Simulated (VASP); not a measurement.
As, 2 atoms in the cell. The structure is trigonal, space group R-3m (No. 166). The conventional cell has a = 3.784 Å, b = 3.784 Å, c = 10.527 Å, α = 90.00°, β = 90.00°, γ = 120.00°. As (site symmetry 3m) has 6 As at 2.53 to 3.12 Å within 3.3 Å. 

* Program: VASP 6.6.1
* Task: electric field gradients
* Functional: PBE
* Potentials or basis: VASP PAW PBE potentials, release 64 (As_d)
* Cutoff: 400 eV
* k mesh: 13 × 13 × 13
* Occupations: fermi-dirac, width 0.05 eV
* Spin: no spin polarisation
* Dipole correction: no
* Further INCAR settings: ALGO = Normal; EDIFF = 1e-08; NBANDS = 22

Potentials or basis: VASP PAW PBE potentials, release 64 (As_d).

Command:

```console
$ cat potpaw_PBE.64/As_d/POTCAR > POTCAR
$ mpirun -np 1 vasp_std > vasp.out
```

Hardware: 1 thread of AMD EPYC 9R45 (Zen 5) (shared host).

**Question.** Estimate the wall time of this run.

**Answer.** Wall time 110 s on 1 thread of AMD EPYC 9R45 (Zen 5), on a shared host, peak memory 0.2 GiB. Counts: scf iterations 14, k points 231.
